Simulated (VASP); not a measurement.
TlSnCl3: single point with r2SCAN

Crystal: TlSnCl3.

```
Sn Tl Cl
1.0
     5.27806    0.00000    0.00000
     0.00000    5.27806    0.00000
     0.00000    0.00000    5.27806
Sn Tl Cl
1 1 3
Cartesian
  2.6390 2.6390 2.6390
  0.0000 0.0000 0.0000
  2.6390 2.6390 0.0000
  0.0000 2.6390 2.6390
  2.6390 0.0000 2.6390
```

| Item | Value |
| --- | --- |
| Program | VASP 6.6.1 |
| Task | single point |
| Functional | r2SCAN |
| Potentials or basis | VASP PAW PBE potentials, release 64 (Sn_d, Tl_d, Cl) |
| Cutoff | 550 eV |
| k mesh | 7 × 7 × 7 |
| Occupations | fermi-dirac, width 0.1 eV |
| Spin | no spin polarisation |
| Dipole correction | no |
| Further INCAR settings | ALGO = Normal; EDIFF = 1e-06; NBANDS = 32 |

* Pressure: 4.3 GPa
* Band gap on the k mesh: 0.54 eV (least direct gap 1.23 eV)

Levels at points of the mesh, in eV from the valence-band top:
```tsv
k point	band 20	band 21	band 22	band 23	band 24	band 25	band 26	band 27	band 28	band 29
(0.00, 0.00, 0.00)	-4.72	-4.72	-4.70	-4.70	-4.70	2.55	2.55	2.55	4.59	4.59
```

It took 3.9 min on 1 thread of Intel Xeon 8481C (shared host), peak memory 0.32 GiB.

Caveat: the cell stands under pressure; the PAW data sets were made with another functional, which shifts forces and pressure a little; spin-orbit coupling is left out, which moves the levels of the heavy elements; an odd mesh through Γ misses points on the zone boundary, where band edges can lie.
